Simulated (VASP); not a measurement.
Crystal: SiO2.

```
Si O
1.0
     4.11412    0.00000    0.00000
     0.00000    5.08125    0.00000
     0.00000    0.00000    4.52716
Si O
4 8
Cartesian
  2.0571 1.7667 3.3954
  0.0000 0.7739 1.1318
  2.0571 3.3146 1.1318
  0.0000 4.3073 3.3954
  1.1071 3.1381 2.6256
  3.1642 4.4838 1.9015
  0.9499 4.4838 0.3620
  3.0070 3.1381 4.1651
  1.1071 1.9432 0.3620
  3.1642 0.5974 4.1651
  0.9499 0.5974 2.6256
  3.0070 1.9432 1.9015
```

| Property | Result |
| --- | --- |
| Program | VASP 6.6.1 |
| Task | relaxation of cell and atoms |
| Functional | LDA |
| Potentials or basis | VASP PAW LDA potentials, release 64 (Si, O) |
| Cutoff | 600 eV |
| k mesh | 6 × 4 × 4 |
| Occupations | gaussian, width 0.1 eV |
| Spin | no spin polarisation |

At the start: pressure -13.9 GPa; volume 7.89 Å³/atom.

How do energy, volume and symmetry change on relaxing?

Over 7 steps the energy falls by 15.8 meV/atom and the volume is 7.54 Å³/atom (-4.4 %); space group Pbcn (No. 60, to 0.1 Å) before and after.

Step by step:
| step | energy change (eV) | largest force (eV/Å) | pressure (GPa) | volume (Å³) |
| --- | --- | --- | --- | --- |
| 1 | 0.0000 | 0.1157 | -13.89 | 94.64 |
| 2 | 0.1504 | 0.6000 | 22.02 | 85.58 |
| 3 | -0.1841 | 0.1639 | -0.34 | 90.64 |
| 4 | -0.1841 | 0.1699 | -0.04 | 90.56 |
| 5 | -0.1877 | 0.1008 | 0.18 | 90.35 |
| 6 | -0.1884 | 0.0536 | 0.11 | 90.41 |
| 7 | -0.1891 | 0.0130 | -0.11 | 90.45 |

Final structure:
```
Si O
1.0
     4.04936    0.00000    0.00000
     0.00000    5.00038    0.00000
     0.00000    0.00000    4.46695
Si O
4 8
Cartesian
  2.0247 1.7372 3.3502
  4.0494 0.7630 1.1167
  2.0247 3.2632 1.1167
  4.0494 4.2374 3.3502
  1.0867 3.0866 2.5933
  3.1113 4.4140 1.8736
  0.9380 4.4140 0.3598
  2.9627 3.0866 4.1071
  1.0867 1.9138 0.3598
  3.1113 0.5864 4.1071
  0.9380 0.5864 2.5933
  2.9627 1.9138 1.8736
```

Cost: the LDA cell relaxation behind this (12 atoms in its input) took 13 min of wall time on one MPI rank of virtual AMD Turin. Command: `mpirun -np 1 vasp_std > vasp.out`. The host was shared with other jobs, which can slow a run.
